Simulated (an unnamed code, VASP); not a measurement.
## Two plane-wave programs on Ni

File INCAR:

```
SYSTEM = Ni
ALGO     = Normal         ! electronic algorithm
EDIFF    = 1E-6           ! SCF threshold, eV
ENCUT    = 520            ! plane-wave cutoff, eV
GGA      = CA             ! functional
ISIF     = 2              ! what is computed and relaxed
ISMEAR   = -1             ! smearing method
LASPH    = .True.         ! aspherical terms in the spheres
LCHARG   = .False.        ! write CHGCAR
LREAL    = .False.        ! projectors in reciprocal space
LWAVE    = .False.        ! write WAVECAR
NBANDS   = 11             ! bands
NELM     = 80             ! most SCF steps
PREC     = Accurate       ! precision mode
SIGMA    = 0.1            ! smearing width, eV
```

Contents of KPOINTS:

```
k-points
0
Gamma
  16 16 16
  0 0 0
```

Contents of POSCAR:

```
Ni
1.0
    0.0000000000      1.7104399105      1.7104399105
    1.7104399105      0.0000000000      1.7104399105
    1.7104399105      1.7104399105      0.0000000000
Ni
1
Direct
    0.0000000000      0.0000000000      0.0000000000
```

Input for the unnamed code:

```yaml
crystal:
  lattice:
    - [0.0, 1.7104399105, 1.7104399105]
    - [1.7104399105, 0.0, 1.7104399105]
    - [1.7104399105, 1.7104399105, 0.0]
  atoms:
    - { symbol: Ni, position: [0.0, 0.0, 0.0] }
hamiltonian:
  xc: lda
  pseudopotentials:
    kind: paw
    paw:
      Ni: "pseudopotentials/Ni.paw"
basis:
  ecutwfc: 500
  fft_grid_basis: typed
kpoints:
  mp_grid: { grid: [16, 16, 16], shift: [0, 0, 0] }
magnetization:
  spin_polarized: false
scf:
  occupations: { method: fermi_dirac, width: 0.1 }
  lower_state_search: "off"
output:
  stress: true
  write_density: true
  write_potential: true
  elf: true
  volumetric_format: npy
```

Alike in both runs: task single point; functional LDA; k mesh 16 × 16 × 16; occupations fermi-dirac, width 0.1 eV; no spin polarisation.

|  | VASP | unnamed code |
| --- | --- | --- |
| version | VASP 6.6.1 | unnamed code |
| potentials or method | VASP PAW LDA potentials, release 64 (Ni), cutoff 520 eV | plane waves (500 eV) with PAW, scalar-relativistic |
| valence electrons in the cell | 10 | 18 |

```tsv
	VASP	unnamed code	unnamed code less VASP
pressure (GPa)	0.1	0.1	+0.04
```

LDA's correlation is that of Perdew and Zunger in VASP and of Perdew and Wang (1992) in the unnamed code. VASP's potentials hold 10 valence electrons a cell and the unnamed code's 18, so a difference there can come from the potentials and not from the codes.

How long it took:

|  | unnamed code | VASP |
| --- | --- | --- |
| wall time | 1.4 s | not given |
| run on | 2 threads | 1 core |
| processor | Arm Neoverse V1 | Intel Xeon 6975P-C |
| launch command | `dft run input.yaml --threads 2 --pin off --max-ram 5120MiB --backend cpu --events-out ev --progress --plain --runs-dir out` | `mpirun -np 1 vasp_std > vasp.out` |

Each run was timed once on a host shared with other jobs, which can slow it. A run may also have computed things that aren't shown. The unnamed code was a development build. These times show the scale of the cost.
